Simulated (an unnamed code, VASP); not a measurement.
HfH2: VASP beside the unnamed code

INCAR

```
PREC     = Accurate       # precision mode
ENCUT    = 500            # plane-wave cutoff, eV
EDIFF    = 1E-6           # SCF threshold, eV
ISMEAR   = 0              # smearing method
SIGMA    = 0.1            # smearing width, eV
LREAL    = False          # projectors in reciprocal space
LASPH    = True           # aspherical terms in the spheres
NELM     = 120            # most SCF steps
ALGO     = Normal         # electronic algorithm
ISIF     = 2              # what is computed and relaxed
LWAVE    = False          # write WAVECAR
LCHARG   = False          # write CHGCAR
GGA      = PE             # functional
NBANDS   = 13             # bands
GGA_COMPAT= False
```

KPOINTS

```
Automatic mesh
0
Gamma
  6 6 4
```

The input POSCAR:

```
HfH2
1.0
    2.5995506500      0.0000000000      0.0000000000
    0.0000000000      2.5995506500      0.0000000000
    0.0000000000      0.0000000000      5.2274024000
Hf H
1 2
Direct
    0.0000000000      0.0000000000      0.5000000000
    0.0000000000      0.0000000000      0.8283440700
    0.0000000000      0.0000000000      0.1716559300
```

Input for the unnamed code:

```yaml
crystal:
  lattice:
    - [2.59955065, 0.0, 0.0]
    - [0.0, 2.59955065, 0.0]
    - [0.0, 0.0, 5.2274024]
  atoms:
    - { symbol: Hf, position: [0.0, 0.0, 0.5] }
    - { symbol: H, position: [0.0, 0.0, 0.82834407] }
    - { symbol: H, position: [0.0, 0.0, 0.17165593] }
basis:
  ecutwfc: 420
kpoints:
  mp_grid: { grid: [6, 6, 4] }
hamiltonian:
  xc: pbe
scf:
  occupations: { method: gaussian, width: 0.1 }
  lower_state_search: "off"
output:
  forces: true
  stress: true
  eigenvalues: true
```

Alike in both runs: task single point; functional PBE; k mesh 6 × 6 × 4; occupations gaussian, width 0.1 eV; no spin polarisation.

|  | VASP | unnamed code |
| --- | --- | --- |
| version | VASP 6.6.1 | unnamed code |
| potentials or method | VASP PAW PBE potentials, release 64 (Hf_pv, H), cutoff 500 eV | scalar-relativistic, plane waves, PAW |
| valence electrons in the cell | 12 | 28 |

```tsv
	VASP	unnamed code	unnamed code less VASP
gap on the k mesh at the Fermi level (eV)	none	none	-
pressure (GPa)	27.2	26.9	-0.35
traceless stress, the component that is largest in VASP (GPa)	8.86	8.01	-0.846
rms of the force components (eV/Å)	1.222	1.180	-0.0416
```

Atom by atom the forces differ by 0.042 eV/Å (rms over components). A gap of «none» marks a metal or a gap that the smearing closes. VASP's potentials hold 12 valence electrons a cell and the unnamed code's 28, so a difference there can come from the potentials and not from the codes.

The k mesh is coarse, so the values compare programs but aren't converged. Spin-orbit coupling is off throughout.

Time and hardware:

- unnamed code: 1.4 s of wall time on 1 thread of an Intel Xeon Platinum 8259CL (Skylake/Cascade Lake), started by `dft run input.yaml --threads 1 --pin off --max-ram 2560MiB --backend cpu --events-out ev --progress --plain --runs-dir out`.

Each run was timed once on a shared host, so it is rough. A run may also have computed things that aren't shown. The unnamed code was a development build. These times show the scale of the cost.
